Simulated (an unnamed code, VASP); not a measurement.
NaMg2Si2 in VASP and in the unnamed code

```
Na Mg Si
1.0
     3.62971    0.00000    0.00000
     0.00000    3.62971    0.00000
     0.00000    0.00000    6.65933
Na Mg Si
1 2 2
Direct
  0.00000 0.00000 0.50000
  0.00000 0.00000 0.83056
  0.00000 0.00000 0.16944
  0.50000 0.50000 0.86492
  0.50000 0.50000 0.13508
```

Alike in both runs: task relaxation of cell and atoms; functional PBE; k mesh 6 × 6 × 4; occupations gaussian, width 0.1 eV; no spin polarisation.

```csv
,VASP,unnamed code
version,VASP 6.6.1,unnamed code
potentials or method,"VASP PAW PBE potentials, release 64 (Na_pv, Mg, Si), cutoff 600 eV","scalar-relativistic, plane waves, PAW"
valence electrons in the cell,19,37
```

```csv
,VASP,unnamed code,unnamed code less VASP
"gap on the k mesh at the Fermi level, each at its own relaxed structure (eV)",none,none,-
relaxed volume (Å³/atom),20.40,28.42,+8.029
relaxed length of the cell vector where the two differ most in proportion (Å),3.016,3.804,+0.7874
```

A gap of «none» marks a metal or a gap that the smearing closes. One of these differences is far larger than is usual between the two programs; its cause wasn't traced. VASP's potentials hold 19 valence electrons a cell and the unnamed code's 37, so a difference there can come from the potentials and not from the codes.

Noted on VASP's run: the volume moved by over 15 %.

Cost of the runs:

|  | VASP | unnamed code |
| --- | --- | --- |
| wall time | not given | 70 s |
| run on | 1 core | 1 thread |
| processor | Intel Xeon 8259CL | Arm Neoverse V1 |
| launch command | `mpirun -np 1 vasp_std > vasp.out` | `dft run input.yaml --threads 1 --pin off --max-ram 2560MiB --backend cpu --events-out ev --progress --plain --runs-dir out` |

Each run was timed once on a shared host, so it is rough. The unnamed code's time covers its whole relaxation, of 15 steps. The unnamed code was a development build.
